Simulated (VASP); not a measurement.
Wanted: the native input for a VASP 6.6.1 run.

```
Task                   : single point
Functional             : PBE
Potentials or basis    : VASP PAW PBE potentials, release 64 (Ba_sv, Te)
Cutoff                 : 520 eV
k mesh                 : 10 × 10 × 10
Occupations            : fermi-dirac, width 0.05 eV
Spin                   : no spin polarisation
Dipole correction      : no
Further INCAR settings : ALGO = Normal; EDIFF = 1e-06; NBANDS = 15
```

The structure of BaTe lies in POSCAR:

```
BaTe
1.0
    0.0000000000      3.5123000000      3.4100000000
    3.5123000000      0.0000000000      3.4100000000
    3.5123000000      3.5123000000      0.0000000000
Ba Te
1 1
Direct
    0.0000000000      0.0000000000      0.0000000000
    0.5000000000      0.5000000000      0.5000000000
```

This cell differs from its parent crystal: x and y stretched by +3 %, z held.

One way to write it, as run:

INCAR

```
PREC     = Accurate       # precision mode
ENCUT    = 520            # plane-wave cutoff, eV
EDIFF    = 1E-6           # SCF threshold, eV
ISMEAR   = -1             # smearing method
SIGMA    = 0.05           # smearing width, eV
LREAL    = F              # projectors in reciprocal space
LASPH    = T              # aspherical terms in the spheres
NELM     = 80             # most SCF steps
ALGO     = Normal         # electronic algorithm
ISIF     = 2              # what is computed and relaxed
LWAVE    = F              # write WAVECAR
LCHARG   = F              # write CHGCAR
GGA      = PE             # functional
NBANDS   = 15             # bands
```

KPOINTS

```
Automatic mesh
0
Gamma
  10 10 10
```

Potentials or basis: VASP PAW PBE potentials, release 64 (Ba_sv, Te).

Command:

```sh
$ cat potpaw_PBE.64/Ba_sv/POTCAR potpaw_PBE.64/Te/POTCAR > POTCAR
$ mpirun -np 1 vasp_std > vasp.out
```

Results of the run:

```
Pressure               : 1.9 GPa
Band gap on the k mesh : 1.41 eV (least direct gap 1.80 eV)
```

Caveat: the cell differs from its parent crystal (x and y stretched by +3 %, z held); spin-orbit coupling is left out, which moves the levels of the heavy elements.

Run time: 65 s on 1 thread of AMD EPYC 9R45 96-Core Processor (Zen 5) (shared host), peak memory 0.28 GiB.
